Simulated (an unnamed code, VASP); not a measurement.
# MgTeF6 in VASP and in the unnamed code

INCAR

```
SYSTEM = MgTeF6
PREC = Accurate ; ENCUT = 600
EDIFF = 1E-6 ; ISMEAR = 0
SIGMA = 0.1 ; LREAL = .False.
LASPH = .True. ; NELM = 100
ALGO = Normal ; ISIF = 3
LWAVE = .False. ; LCHARG = .False.
GGA = PE ; IBRION = 2
NSW = 90 ; EDIFFG = -0.04
```

File KPOINTS:

```
regular mesh
0
Gamma
  4 4 2
  0 0 0
```

File POSCAR:

```
MgTeF6
1.0
    3.9091087200      0.0000000000      0.0000000000
    0.0000000000      3.9091087200      0.0000000000
    0.0000000000      0.0000000000      7.7743925000
Mg Te F
1 1 6
Direct
    0.0000000000      0.0000000000      0.0000000000
    0.0000000000      0.0000000000      0.5000000000
    0.5000000000      0.5000000000      0.0000000000
    0.5000000000      0.5000000000      0.5000000000
    0.5000000000      0.0000000000      0.2477058200
    0.5000000000      0.0000000000      0.7522941800
    0.0000000000      0.5000000000      0.2477058200
    0.0000000000      0.5000000000      0.7522941800
```

Input for the unnamed code:

```yaml
crystal:
  lattice:
    - [3.90910872, 0.0, 0.0]
    - [0.0, 3.90910872, 0.0]
    - [0.0, 0.0, 7.7743925]
  atoms:
    - { symbol: Mg, position: [0.0, 0.0, 0.0] }
    - { symbol: Te, position: [0.0, 0.0, 0.5] }
    - { symbol: F, position: [0.5, 0.5, 0.0] }
    - { symbol: F, position: [0.5, 0.5, 0.5] }
    - { symbol: F, position: [0.5, 0.0, 0.24770582] }
    - { symbol: F, position: [0.5, 0.0, 0.75229418] }
    - { symbol: F, position: [0.0, 0.5, 0.24770582] }
    - { symbol: F, position: [0.0, 0.5, 0.75229418] }
basis:
  ecutwfc: 420
kpoints:
  mp_grid: { grid: [4, 4, 2] }
hamiltonian:
  xc: pbe
scf:
  occupations: { method: gaussian, width: 0.1 }
  lower_state_search: "off"
output:
  forces: true
  stress: true
  eigenvalues: true
relax:
  adjacent_minimum: "off"
  f_tol: 0.04
  max_steps: 70
  cell: { stress_tol: 0.4 }
```

Change from the starting cell: species swapped into the MnCrPt6 type (P4/mmm, No. 123).

Alike in both runs: task relaxation of cell and atoms; functional PBE; k mesh 4 × 4 × 2; occupations gaussian, width 0.1 eV; no spin polarisation.

|  | VASP | unnamed code |
| --- | --- | --- |
| version | VASP 6.6.1 | unnamed code |
| potentials or method | VASP PAW PBE potentials, release 64 (Mg, Te, F), cutoff 600 eV | scalar-relativistic, plane waves, PAW |
| valence electrons in the cell | 50 | 68 |

```tsv
	VASP	unnamed code	unnamed code less VASP
gap on the k mesh at the Fermi level, each at its own relaxed structure (eV)	1.76	1.82	+0.057
relaxed volume (Å³/atom)	10.70	10.83	+0.128
relaxed length of the cell vector where the two differ most in proportion (Å)	7.164	7.214	+0.0499
```

VASP's potentials hold 50 valence electrons a cell and the unnamed code's 68, so a difference there can come from the potentials and not from the codes.

Spin-orbit coupling is off throughout. Noted on VASP's run: the volume moved by over 15 %.

Wall times: PBE cell relaxation in the unnamed code, 60 s on one thread of Arm Neoverse N1. Each time covers all that its run computed. The hosts were shared, so the times are rough. The unnamed code was a development build.
